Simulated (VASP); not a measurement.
# Co (P-1) in VASP: further runs

Co is run at these levels: PBE, LDA; tasks: single point.

Program: VASP 6.6.1. These are calculated values, not measurements. Logs are shortened: lines on timing, memory, paths and dates and some standing lists are left out, and cuts for length are marked.

### Step 1. The cell of the first run

The typed cell holds 1 atom: a = 2.425 Å, b = 2.437 Å, c = 2.401 Å, α = 107.69°, β = 110.08°, γ = 109.82°.

### Step 2. Single point, PBE

Contents of INCAR:

```
SYSTEM = Co
ALGO     = Normal         ! electronic algorithm
EDIFF    = 1E-6           ! SCF threshold, eV
ENCUT    = 690            ! plane-wave cutoff, eV
GGA      = PE             ! functional
GGA_COMPAT= .False.      
ISIF     = 2              ! what is computed and relaxed
ISMEAR   = -1             ! smearing method
LASPH    = .True.         ! aspherical terms in the spheres
LCHARG   = .True.         ! write CHGCAR
LELF     = .True.         ! ELF
LREAL    = .False.        ! projectors in reciprocal space
LVHAR    = .True.       
LWAVE    = .False.        ! write WAVECAR
NBANDS   = 14             ! bands
NELM     = 120            ! most SCF steps
PREC     = Accurate       ! precision mode
SIGMA    = 0.05           ! smearing width, eV
```

Contents of KPOINTS:

```
k-points
0
Gamma
  13 13 13
  0 0 0
```

Contents of POSCAR:

```
Co
1.0
   -1.4145745000      1.3929095500      1.3921574700
    1.4429802800     -1.3751271500      1.4027808400
    1.4112696000      1.3718222500     -1.3743750600
Co
1
Direct
    0.0000000000      0.0000000000      0.0000000000
```

Potentials or basis: VASP PAW PBE potentials, release 64 (Co_sv).

Run with:

```
> cat potpaw_PBE.64/Co_sv/POTCAR > POTCAR
> mpirun -np 1 vasp_std > vasp.out
```

OUTCAR:

```text
SYSTEM = Co
   EDIFF = 1E-6
   ENCUT = 690
   GGA = PE
   ISIF = 2
   ISMEAR = -1
   LASPH = .True.
   LREAL = .False.
   NELM = 120
   PREC = Accurate

 ion  position               nearest neighbor table
   1  0.000  0.000  0.000-

  LATTYP: Found a triclinic cell.
 ALAT       =     6.1639271409
 B/A-ratio  =     0.6337387412
 C/A-ratio  =     0.3933743782
 COS(alpha) =     0.0005142480
 COS(beta)  =     0.2599597309
 COS(gamma) =     0.9471042428

  Lattice vectors:

 A1 = (  -0.0350155800,   5.5116812000,  -2.7593734900)
 A2 = (  -0.0317106800,   2.7469494000,  -2.7771559000)
 A3 = (  -1.4145745000,   1.3929095500,   1.3921574700)

Analysis of symmetry for initial positions (statically):
=====================================================================
 Subroutine PRICEL returns:
 Original cell was already a primitive cell.

 Routine SETGRP: Setting up the symmetry group for a
 triclinic supercell.

 Subroutine GETGRP returns: Found  2 space group operations
 (whereof  2 operations were pure point group operations)
 out of a pool of  2 trial point group operations.

The static configuration has the point symmetry S_2 .

Analysis of symmetry for dynamics (positions and initial velocities):
=====================================================================
 Subroutine PRICEL returns:
 Original cell was already a primitive cell.

 Routine SETGRP: Setting up the symmetry group for a
 triclinic supercell.

 Subroutine GETGRP returns: Found  2 space group operations
 (whereof  2 operations were pure point group operations)
 out of a pool of  2 trial point group operations.

The dynamic configuration has the point symmetry S_2 .

 Subroutine INISYM returns: Found  2 space group operations
 (whereof  2 operations are pure point group operations),
 and found     1 'primitive' translations

----------------------------------------------------------------------------------------

                                     Primitive cell

  volume of cell :      11.0262

  direct lattice vectors                    reciprocal lattice vectors
    -1.414574500  1.392909550  1.392157470    -0.003122163  0.359408250  0.355534697
     1.442980280 -1.375127150  1.402780840     0.346826794 -0.001864074  0.354276607
     1.411269600  1.371822250 -1.374375060     0.350832501  0.362155868 -0.005869779

  length of vectors
     2.424731006  2.437408635  2.400517647     0.505558067  0.495786461  0.504256652

  position of ions in fractional coordinates (direct lattice)
     0.000000000  0.000000000  0.000000000

  ion indices of the primitive-cell ions
   primitive index   ion index
                 1           1

----------------------------------------------------------------------------------------

 KPOINTS: k-points

Automatic generation of k-mesh.
 Grid dimensions read from file:
 generate k-points for:   13   13   13

 Generating k-lattice:

  Cartesian coordinates                     Fractional coordinates (reciprocal lattice)
    -0.000240166  0.027646788  0.027348823     0.076923077  0.000000000  0.000000000
     0.026678984 -0.000143390  0.027252047     0.000000000  0.076923077  0.000000000
     0.026987115  0.027858144 -0.000451521    -0.000000000  0.000000000  0.076923077

  Length of vectors
     0.038889082  0.038137420  0.038788973

  Shift w.r.t. Gamma in fractional coordinates (k-lattice)
     0.000000000  0.000000000  0.000000000

 Subroutine IBZKPT returns following result:
 ===========================================

 Found   1099 irreducible k-points:

 Following reciprocal coordinates:
            Coordinates               Weight
  0.000000  0.000000  0.000000      1.000000
  0.076923  0.000000 -0.000000      2.000000
  0.153846  0.000000 -0.000000      2.000000
  0.230769  0.000000  0.000000      2.000000
  0.307692  0.000000 -0.000000      2.000000
  0.384615  0.000000 -0.000000      2.000000
[... 16 lines left out ...]
  0.153846  0.153846  0.000000      2.000000
  0.230769  0.153846  0.000000      2.000000
 [... further k-points ...]
   k-points           NKPTS =   1099   k-points in BZ     NKDIM =   1099   number of bands    NBANDS=     14
   number of dos      NEDOS =    301   number of ions     NIONS =      1
   total plane-waves  NPLWV =  13824
   dimension x,y,z NGX =    24 NGY =   24 NGZ =   24
   dimension x,y,z NGXF=    48 NGYF=   48 NGZF=   48
   ions per type =               1
   NGX,Y,Z   is equivalent  to a cutoff of  16.46, 16.37, 16.62 a.u.
   NGXF,Y,Z  is equivalent  to a cutoff of  32.91, 32.74, 33.24 a.u.
 SYSTEM =  Co
   PREC   = accura    normal or accurate (medium, high low for compatibility)
   ISTART =      0    job   : 0-new  1-cont  2-samecut
   ICHARG =      2    charge: 1-file 2-atom 10-const
   ISPIN  =      1    spin polarized calculation?
   LNONCOLLINEAR =      F non collinear calculations
   LSORBIT =      F    spin-orbit coupling
   LASPH  =      T    aspherical Exc in radial PAW
   ENCUT  =  690.0 eV  50.71 Ry    7.12 a.u.   5.19  5.22  5.14*2*pi/ulx,y,z
   NELM   =    120;   NELMIN=  2; NELMDL= -5     # of ELM steps
   EDIFF  = 0.1E-05   stopping-criterion for ELM
   LREAL  =      F    real-space projection
   EDIFFG = 0.1E-04   stopping-criterion for IOM
   NSW    =      0    number of steps for IOM
   IBRION =     -1    ionic relax: 0-MD 1-quasi-New 2-CG
   NFREE  =      0    steps in history (QN), initial steepest desc. (CG)
   ISIF   =      2    stress and relaxation
   ISYM   =      2    0-nonsym 1-usesym 2-fastsym
   POTIM  = 0.5000    time-step for ionic-motion
   TEBEG  =    0.0;   TEEND  =   0.0 temperature during run
   PSTRESS=    0.0 pullay stress
   NELECT =      17.0000    total number of electrons
   NUPDOWN=      -1.0000    fix difference up-down
   EMIN   =  10.00;   EMAX   =-10.00  energy-range for DOS
   EFERMI =   0.00;   METHOD = LEGACY
   ISMEAR =    -1;   SIGMA  =   0.05  broadening in eV -4-tet -1-fermi 0-gaus
   EFERMI_NEDOS =   21; number of points for ismear=-14 and -15
   IALGO  =     38    algorithm
   IMIX   =      4    mixing-type and parameters
     AMIX     =   0.40;   BMIX     =  1.00
     AMIX_MAG =   1.60;   BMIX_MAG =  1.00
  volume/ion in A,a.u.               =      11.03        74.41
  Fermi-wavevector in a.u.,A,eV,Ry     =   1.891253  3.573949 48.665809  3.576836
  Thomas-Fermi vector in A             =   2.932437
   LORBIT       =      0    0 simple, 1 ext, 2 COOP (PROOUT), +10 PAW based schemes
   GGA     = PE    functional components
   LHFCALC =     F    Hartree Fock is set to
   AEXX    =    0.0000 exact exchange contribution
   IVDW    =     0    specifies the selected vdW correction
   LEPSILON=     F    determine dielectric tensor
   LRPA    =     F    only Hartree local field effects (RPA)
 non-spin polarized calculation
  energy-cutoff  :      690.00
  volume of cell :       11.03
 maximum number of plane-waves:       468
 NGX is ok and might be reduce to    24
   NGX = 11   NGY = 11   NGZ = 11

 number of electron      16.9999997 magnetization

 Free energy of the ion-electron system (eV)
  ---------------------------------------------------
  ext. energy  EPLUGINS =         0.00000000
  ---------------------------------------------------
  free energy    TOTEN  =        -6.67819705 eV

  energy without entropy =       -6.64367955  energy(sigma->0) =       -6.66093830

 E-fermi :  11.5766     XC(G=0): -13.8023

 val. band max:       11.5764070759   @ k =   0.2308   0.2308   0.2308
 cond. band min:      11.5767109839   @ k =   0.0769   0.3077   0.3846
 fundamental gap:      0.0003039080
 Fermi energy:        11.5766231724

 k-point     1 :       0.0000    0.0000    0.0000
  band No.  band energies     occupation
      1     -83.2843      2.00000
      2     -46.3962      2.00000
      3     -46.3776      2.00000
      4     -46.3469      2.00000
      5       2.8643      2.00000
      6       9.7358      2.00000
      7       9.8456      2.00000
      8      10.0028      2.00000
      9      11.2274      1.99815
     10      11.4305      1.89793
     11      36.4542      0.00000
     12      37.1568      0.00000
     13      37.4625      0.00000
     14      41.9493      0.00000

 k-point     2 :       0.0769    0.0000   -0.0000
  band No.  band energies     occupation
      1     -83.2812      2.00000
      2     -46.4094      2.00000
      3     -46.3826      2.00000
      4     -46.3531      2.00000
      5       3.1108      2.00000
      6       9.6746      2.00000
      7       9.9068      2.00000
      8      10.0392      2.00000
      9      11.2389      1.99767
     10      11.3764      1.96419
     11      35.4560      0.00000
     12      36.3820      0.00000
     13      36.8922      0.00000
     14      40.9411      0.00000

 k-point     3 :       0.1538    0.0000   -0.0000
  band No.  band energies     occupation
      1     -83.2724      2.00000
      2     -46.4568      2.00000
      3     -46.3860      2.00000
      4     -46.3703      2.00000
      5       3.8259      2.00000
      6       9.4992      2.00000
      7       9.8486      2.00000
      8      10.3597      2.00000
      9      11.2496      1.99712
     10      11.3049      1.99131
     11      32.2340      0.00000
     12      35.1497      0.00000
     13      36.0824      0.00000
     14      38.3850      0.00000
[... 324 lines left out ...]
 k-point    23 :       0.1538    0.1538    0.0000
  band No.  band energies     occupation
      1     -83.2549      2.00000
      2     -46.5365      2.00000
      3     -46.4307      2.00000
      4     -46.3817      2.00000
      5       5.4781      2.00000
      6       9.2779      2.00000
      7       9.3913      2.00000
      8      11.0466      1.99995
      9      11.3428      1.98156
     10      11.5378      1.37022
     11      28.0472      0.00000
     12      29.3848      0.00000
     13      34.6100      0.00000
     14      37.8647      0.00000

 k-point    24 :       0.2308    0.1538    0.0000
  band No.  band energies     occupation
      1     -83.2432      2.00000
      2     -46.5936      2.00000
      3     -46.4479      2.00000
      4     -46.3966      2.00000
      5       6.6237      2.00000
      6       9.0267      2.00000
      7       9.3387      2.00000
      8      11.1288      1.99974
      9      11.5822      0.94380
     10      12.1458      0.00002
     11      25.3650      0.00000
     12      27.1055      0.00000
     13      33.0455      0.00000
     14      37.6532      0.00000

 [... further k-points ...]

------------------------ aborting loop because EDIFF is reached ----------------------------------------

  FORCE on cell =-STRESS in cart. coord.  units (eV):
  Direction    XX          YY          ZZ          XY          YZ          ZX
  --------------------------------------------------------------------------------------
  -------------------------------------------------------------------------------------
  Total       -0.5062977     -0.9705134     -0.8343934      0.0249988     -0.1203678     -0.1939146
  in kB      -73.5684641   -141.0221299   -121.2429685      3.6324879    -17.4902453    -28.1770931
  external PRESSURE =    -111.9445208 kB  Pullay stress =       0.0000000 kB

 VOLUME and BASIS-vectors are now :
 -----------------------------------------------------------------------------
  energy-cutoff  :      690.00
  volume of cell :       11.03
      direct lattice vectors                 reciprocal lattice vectors
    -1.414574500  1.392909550  1.392157470    -0.003122163  0.359408250  0.355534697
     1.442980280 -1.375127150  1.402780840     0.346826794 -0.001864074  0.354276607
     1.411269600  1.371822250 -1.374375060     0.350832501  0.362155868 -0.005869779

 POSITION                                       TOTAL-FORCE (eV/Angst)
 -----------------------------------------------------------------------------------
      0.00000      0.00000      0.00000         0.000000      0.000000     -0.000000
 -----------------------------------------------------------------------------------
    total drift:                               -0.000000      0.000000      0.000000

  FREE ENERGIE OF THE ION-ELECTRON SYSTEM (eV)
  ---------------------------------------------------
  free  energy   TOTEN  =        -6.6781970502 eV

  energy  without entropy=       -6.6436795520  energy(sigma->0) =       -6.66093830
```

Run time: 3.2 min. Hardware: 1 thread of AMD EPYC 7R43 (Zen 3), shared host; peak memory 0.3 GiB.

Results:

| Quantity | Value |
| --- | --- |
| Free energy | -6.6782 eV |
| Pressure | -11.2 GPa |
| Band gap on the k mesh | zero (an odd number of electrons rules out a gap without spin polarisation) |

Caveat: the stress differs along the axes, from -14 to -7 GPa; the run has no spin polarisation.

### Step 3. Single point, LDA, collinear spin, ferromagnetic start

Contents of INCAR:

```
ALGO = Normal
EDIFF = 1E-6
ENCUT = 690
GGA_COMPAT = False
ISIF = 2
ISMEAR = -1
ISPIN = 2
LASPH = True
LCHARG = True
LELF = True
LMAXMIX = 4
LORBIT = 11
LREAL = False
LVHAR = True
LWAVE = False
MAGMOM = 2
NBANDS = 18
NELM = 200
PREC = Accurate
SIGMA = 0.05
```

Contents of KPOINTS:

```
k-points
0
Gamma
  8 7 8
```

POSCAR is that of step 2.

Potentials or basis: VASP PAW LDA potentials, release 64 (Co_sv).

Run with:

```
> cat potpaw_LDA.64/Co_sv/POTCAR > POTCAR
> mpirun -np 1 vasp_std > vasp.out
```

OUTCAR:

```text
EDIFF = 1E-6
   ENCUT = 690
   ISIF = 2
   ISMEAR = -1
   ISPIN = 2
   LASPH = True
   LORBIT = 11
   LREAL = False
   NELM = 200
   PREC = Accurate

 ion  position               nearest neighbor table
   1  0.000  0.000  0.000-

  LATTYP: Found a triclinic cell.
 ALAT       =     6.1639271409
 B/A-ratio  =     0.6337387412
 C/A-ratio  =     0.3933743782
 COS(alpha) =     0.0005142480
 COS(beta)  =     0.2599597309
[... 1221 lines left out ...]
  --------------------------------------------------------------------------------------
  -------------------------------------------------------------------------------------
  Total       -1.1569998     -1.2161033     -1.2996010      0.0313243     -0.1118209     -0.1309894
  in kB     -168.1198480   -176.7079964   -188.8407693      4.5516250    -16.2483347    -19.0336357
  external PRESSURE =    -177.8895379 kB  Pullay stress =       0.0000000 kB

 VOLUME and BASIS-vectors are now :
 -----------------------------------------------------------------------------
  energy-cutoff  :      690.00
  volume of cell :       11.03
      direct lattice vectors                 reciprocal lattice vectors
    -1.414574500  1.392909550  1.392157470    -0.003122163  0.359408250  0.355534697
     1.442980280 -1.375127150  1.402780840     0.346826794 -0.001864074  0.354276607
     1.411269600  1.371822250 -1.374375060     0.350832501  0.362155868 -0.005869779

 POSITION                                       TOTAL-FORCE (eV/Angst)
 -----------------------------------------------------------------------------------
      0.00000      0.00000      0.00000         0.000000      0.000000     -0.000000
 -----------------------------------------------------------------------------------
    total drift:                               -0.000000      0.000000      0.000000

  FREE ENERGIE OF THE ION-ELECTRON SYSTEM (eV)
  ---------------------------------------------------
  free  energy   TOTEN  =        -7.9868833849 eV

  energy  without entropy=       -7.9716202459  energy(sigma->0) =       -7.97925182

 total charge

# of ion       s       p       d       tot
------------------------------------------
    1        2.245   6.115   6.696  15.056

 magnetization (x)

# of ion       s       p       d       tot
------------------------------------------
    1        0.000  -0.006   1.725   1.719
```

OSZICAR:

```text
N       E                     dE             d eps       ncg     rms          rms(c)
DAV:   1     0.185887666733E+03    0.18589E+03   -0.98270E+03 19440   0.342E+03
DAV:   2    -0.239051837857E+01   -0.18828E+03   -0.17586E+03 23614   0.668E+02
DAV:   3    -0.914691873371E+01   -0.67564E+01   -0.66385E+01 22818   0.130E+02
DAV:   4    -0.922581960535E+01   -0.78901E-01   -0.78865E-01 22356   0.108E+01
DAV:   5    -0.922766683674E+01   -0.18472E-02   -0.18471E-02 20868   0.144E+00    0.118E+01
DAV:   6    -0.835197380783E+01    0.87569E+00   -0.37499E+00 18184   0.816E+01    0.101E+01
DAV:   7    -0.800319700340E+01    0.34878E+00   -0.80109E-01 18466   0.349E+01    0.350E+00
DAV:   8    -0.799280242224E+01    0.10395E-01   -0.10756E-02 18538   0.208E+00    0.135E+00
DAV:   9    -0.798706354666E+01    0.57389E-02   -0.26147E-03 24596   0.155E+00    0.303E-01
DAV:  10    -0.798686284228E+01    0.20070E-03   -0.60418E-04 19374   0.870E-01    0.794E-02
DAV:  11    -0.798688105903E+01   -0.18217E-04   -0.36492E-05 21754   0.164E-01    0.366E-02
DAV:  12    -0.798688265716E+01   -0.15981E-05   -0.24655E-06 16638   0.395E-02    0.182E-02
DAV:  13    -0.798688338493E+01   -0.72777E-06   -0.34913E-07  9626   0.173E-02
   1 F= -.79868834E+01 E0= -.79792518E+01  d E =-.152631E-01  mag=     1.7038
```

Run time: 80 s. Hardware: 1 thread of AMD EPYC 9R45 (Zen 5), shared host; peak memory 0.18 GiB.

Results:

| Property | Result |
| --- | --- |
| Free energy | -7.9869 eV |
| Pressure | -17.8 GPa |
| Net moment | 1.70 μB per cell |
| Site moments | Co +1.72 μB |
| Valence electrons inside the program's atomic spheres | Co 15.06 |

Levels at points of the mesh, in eV from the Fermi level:
Spin up:
| k point | band 6 | band 7 | band 8 | band 9 | band 10 | band 11 | band 12 | band 13 |
| --- | --- | --- | --- | --- | --- | --- | --- | --- |
| (0.00, 0.00, 0.00) | -2.97 | -2.87 | -2.69 | -1.67 | -1.58 | 24.56 | 25.24 | 25.53 |
| (0.50, 0.00, 0.00) | -3.99 | -1.51 | -1.34 | -0.37 | -0.05 | 6.51 | 17.82 | 19.27 |
| (0.00, 0.00, 0.50) | -3.82 | -1.68 | -1.41 | -0.36 | -0.09 | 6.46 | 18.28 | 19.65 |
| (0.50, 0.00, 0.50) | -3.70 | -1.72 | -1.53 | -0.34 | -0.04 | 6.53 | 18.38 | 19.82 |
Spin down:
```csv
k point,band 5,band 6,band 7,band 8,band 9,band 10,band 11,band 12
"(0.00, 0.00, 0.00)",-8.96,-1.53,-1.41,-1.21,0.16,0.33,24.59,25.29
"(0.50, 0.00, 0.00)",-4.34,-2.69,0.16,0.31,0.55,1.32,7.52,18.01
"(0.00, 0.00, 0.50)",-4.34,-2.50,0.11,0.12,0.47,1.33,7.47,18.45
"(0.50, 0.00, 0.50)",-4.33,-2.36,0.03,0.17,0.37,1.36,7.54,18.54
```

Caveat: the k points lie up to 0.43 Å⁻¹ apart.
